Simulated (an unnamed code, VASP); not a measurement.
**Two plane-wave programs on SiC3**

```
CELL_PARAMETERS angstrom
1.37396 0.79326 4.69740
-1.37396 0.79326 4.69740
0.00000 -1.58651 4.69740
ATOMIC_POSITIONS crystal
C 0.00870 0.00870 0.00870
C 0.48781 0.48781 0.48781
C 0.37898 0.37898 0.37898
Si 0.87450 0.87450 0.87450
```

Change from the starting cell: epitaxial_xy strain -2.9%.

Alike in both runs: task single point; functional r2SCAN; k mesh 10 × 10 × 10; no spin polarisation.

```csv
,VASP,unnamed code
version,VASP 6.6.1,unnamed code
potentials or method,"VASP PAW PBE potentials, release 64 (C_h, Si)","plane waves, PAW"
plane-wave cutoff (eV),1430,500
occupations,"gaussian, width 0.01 eV",fixed
valence electrons in the cell,16,16
```

|  | VASP | unnamed code | unnamed code less VASP |
| --- | --- | --- | --- |
| gap on the k mesh at the Fermi level (eV) | 1.36 | 1.35 | -0.010 |
| pressure (GPa) | 14.8 | 15.3 | +0.46 |
| traceless stress, the component that is largest in VASP (GPa) | -15.71 | -15.33 | +0.383 |
| rms of the force components (eV/Å) | 0.021 | 0.001 | -0.0198 |

VASP's potentials were made for PBE, not for r2SCAN. Atom by atom the forces differ by 0.021 eV/Å (rms over components).

How long it took:

- unnamed code: 3.4 s of wall time on 4 threads (processor not recorded), started by `dft run input.yaml --threads 4 --pin off --max-ram 3686MiB --backend cpu --events-out ev --progress --plain --runs-dir out`.

Each run was timed once on a shared host, so it is rough. A time includes anything else that the run computed. The unnamed code was a development build.
